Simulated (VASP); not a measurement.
Set up this calculation in VASP 6.6.1, as the native input.

- Task: relaxation of the atoms
- Functional: PBE
- Potentials or basis: VASP PAW PBE potentials, release 64 (Al, N)
- Cutoff: 520 eV
- k mesh: 8 × 8 × 8
- Occupations: gaussian, width 0.02 eV
- Spin: no spin polarisation
- Dipole correction: no
- Further INCAR settings: ALGO = Normal; EDIFF = 1e-07; IBRION = 2; EDIFFG = -0.002; NSW = 60

The structure of AlN lies in POSCAR:

```
AlN
1.0
    0.0000000000      2.1901798561      2.2342748304
    2.1901798561      0.0000000000      2.2342748304
    2.1901798561      2.1901798561      0.0000000000
Al N
1 1
Direct
    0.0000000000      0.0000000000      0.0000000000
    0.2500000000      0.2500000000      0.2500000000
```

This cell differs from its parent crystal: strained cell.

The input as run:

INCAR

```
SYSTEM = AlN
PREC = Accurate
ENCUT = 520
EDIFF = 1E-7
ISMEAR = 0
SIGMA = 0.02
LREAL = .False.
LASPH = .True.
NELM = 120
ALGO = Normal
ISIF = 2
LWAVE = .False.
LCHARG = .False.
GGA = PE
IBRION = 2
NSW = 60
EDIFFG = -0.002
GGA_COMPAT = .False.
NELMIN = 4
```

KPOINTS

```
Automatic mesh
0
Gamma
  8 8 8
  0 0 0
```

Potentials or basis: VASP PAW PBE potentials, release 64 (Al, N).

Launch:

```console
$ cat potpaw_PBE.64/Al/POTCAR potpaw_PBE.64/N/POTCAR > POTCAR
$ mpirun -np 1 vasp_std > vasp.out
```

It gave:

* Pressure after relaxing: -1.1 GPa
* Band gap on the k mesh: 3.25 eV (least direct gap 3.92 eV)

Caveat: the cell differs from its parent crystal (strained cell).

It took 8.3 s on 1 thread of Intel(R) Xeon(R) Processor (Emerald Rapids), on a shared host, peak memory 0.13 GiB.
